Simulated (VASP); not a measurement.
Set up this calculation in VASP 6.6.1, as the native input.

| Quantity | Value |
| --- | --- |
| Task | single point |
| Functional | PBE |
| Potentials or basis | VASP PAW PBE potentials, release 64 (Ta_pv, F) |
| Cutoff | 600 eV |
| k mesh | 3 × 3 × 3 |
| Occupations | fermi-dirac, width 0.1 eV |
| Spin | no spin polarisation |
| Dipole correction | no |
| Further INCAR settings | ALGO = Normal; EDIFF = 1e-06; NBANDS = 24 |

The structure of TaF3 lies in POSCAR:

```
TaF3
1.0
    3.9012000000      0.0000000000      0.0000000000
    0.0000000000      3.9012000000      0.0000000000
    0.0000000000      0.0000000000      3.9012000000
Ta F
1 3
Direct
   -0.0030207429     -0.0000530755      0.0015106364
    0.5153386934      0.0023487816      0.0029032335
   -0.0126114694      0.4908657852     -0.0179388671
    0.0260421341      0.0072913592      0.5006478932
```

These files were run (other wordings do the same):

INCAR

```
SYSTEM = TaF3
PREC = Accurate
ENCUT = 600
EDIFF = 1E-6
ISMEAR = -1
SIGMA = 0.1
LREAL = .FALSE.
LASPH = .TRUE.
NELM = 120
ALGO = Normal
ISIF = 2
LWAVE = .FALSE.
LCHARG = .FALSE.
GGA = PE
NBANDS = 24
GGA_COMPAT = .FALSE.
```

KPOINTS

```
regular mesh
0
G
  3 3 3
  0 0 0
```

Potentials or basis: VASP PAW PBE potentials, release 64 (Ta_pv, F).

The run is started by

```console
$ cat potpaw_PBE.64/Ta_pv/POTCAR potpaw_PBE.64/F/POTCAR > POTCAR
$ mpirun -np 1 vasp_std > vasp.out
```

Results of the run:

```
Pressure               : 27.7 GPa
Largest force          : 3.035 eV/Å
Band gap on the k mesh : zero (bands 16 and 17 overlap by 2.10 eV)
```

Caveat: the k points lie up to 0.54 Å⁻¹ apart, too coarse for converged energies and pressures of a metal; spin-orbit coupling is left out, which moves the levels of the heavy elements; forces of over 1 eV/Å act on the atoms, so gaps and moduli don't describe the material at rest.

Wall time 18 s on 1 thread of AMD EPYC 7R13 Processor (Zen 3), on a shared host, peak memory 0.15 GiB.
